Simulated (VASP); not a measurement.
Set up this calculation in VASP 6.6.1, as the native input.

```
Task                   : single point
Functional             : PBE
Potentials or basis    : VASP PAW PBE potentials, release 64 (Ga_d, Sn_d, O)
Cutoff                 : 600 eV
k mesh                 : 4 × 4 × 4
Occupations            : gaussian, width 0.15 eV
Spin                   : no spin polarisation
Dipole correction      : no
Further INCAR settings : ALGO = Normal; EDIFF = 1e-06; NBANDS = 31
```

The structure of Ga2SnO lies in POSCAR:

```
Ga2SnO
1.0
   -2.7114849386      2.7114849386      2.4561794621
    2.7114849386     -2.7114849386      2.4561794621
    2.7114849386      2.7114849386     -2.4561794621
Ga Sn O
2 1 1
Direct
    0.5000000000      0.0000000000      0.5000000000
    0.0000000000      0.5000000000      0.5000000000
    0.0000000000      0.0000000000      0.0000000000
    0.5000000000      0.5000000000      0.0000000000
```

The cell was generated, and may not be a known phase.

These files were run (other wordings do the same):

INCAR

```
SYSTEM = Ga2SnO
PREC = Accurate ; ENCUT = 600
EDIFF = 1E-6 ; ISMEAR = 0
SIGMA = 0.15 ; LREAL = .FALSE.
LASPH = .TRUE. ; NELM = 120
ALGO = Normal ; ISIF = 2
LWAVE = .FALSE. ; LCHARG = .FALSE.
GGA = PE ; NBANDS = 31
GGA_COMPAT = .FALSE.
```

KPOINTS

```
Automatic mesh
0
G
  4 4 4
  0 0 0
```

Potentials or basis: VASP PAW PBE potentials, release 64 (Ga_d, Sn_d, O).

The run is started by

```sh
$ cat potpaw_PBE.64/Ga_d/POTCAR potpaw_PBE.64/Sn_d/POTCAR potpaw_PBE.64/O/POTCAR > POTCAR
$ mpirun -np 1 vasp_std > vasp.out
```

It gave:

| Quantity | Value |
| --- | --- |
| Pressure | -0.1 GPa |
| Band gap on the k mesh | zero (bands 23 and 24 overlap by 1.09 eV) |

Caveat: the k points lie up to 0.43 Å⁻¹ apart, too coarse for converged energies and pressures of a metal; spin-orbit coupling is left out, which moves the levels of the heavy elements.

Wall time 50 s on 1 thread of Intel Xeon 8481C (shared host), peak memory 0.22 GiB.
